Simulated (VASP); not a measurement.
A run of VASP 6.6.1:

File INCAR:

```
SYSTEM = MgS
ALGO     = Normal         ! electronic algorithm
EDIFF    = 1E-6           ! SCF threshold, eV
ENCUT    = 600            ! plane-wave cutoff, eV
GGA_COMPAT= .FALSE.      
ISIF     = 2              ! what is computed and relaxed
ISMEAR   = 0              ! smearing method
LASPH    = .TRUE.         ! aspherical terms in the spheres
LCHARG   = .TRUE.         ! write CHGCAR
LELF     = .TRUE.         ! ELF
LREAL    = .FALSE.        ! projectors in reciprocal space
LVHAR    = .TRUE.       
LWAVE    = .FALSE.        ! write WAVECAR
NBANDS   = 16             ! bands
NELM     = 120            ! most SCF steps
PREC     = Accurate       ! precision mode
SIGMA    = 0.02           ! smearing width, eV
```

File KPOINTS:

```
k-points
0
G
  6 6 6
  0 0 0
```

Contents of POSCAR:

```
MgS
1.0
    3.6272393725      0.0000000000      0.0000000000
    0.0000000000      3.6272393725      0.0000000000
    0.0000000000      0.0000000000      5.1296911568
Mg S
2 2
Direct
    0.0000000000      0.0000000000      0.0000000000
    0.5000000000      0.5000000000      0.5000000000
    0.5000000000      0.5000000000      0.0000000000
    0.0000000000      0.0000000000      0.5000000000
```

Potentials or basis: VASP PAW LDA potentials, release 64 (Mg, S).

The run is started by

```bash
$ cat potpaw_LDA.64/Mg/POTCAR potpaw_LDA.64/S/POTCAR > POTCAR
$ mpirun -np 1 vasp_std > vasp.out
```

Hardware: 1 thread of Intel Xeon 8481C, with other jobs on the host.

Question: How long does it take, and how much memory?

Answer: Wall time 55 s on 1 thread of Intel Xeon 8481C, with other jobs on the host, peak memory 0.19 GiB. Counts: scf iterations 13, k points 40.
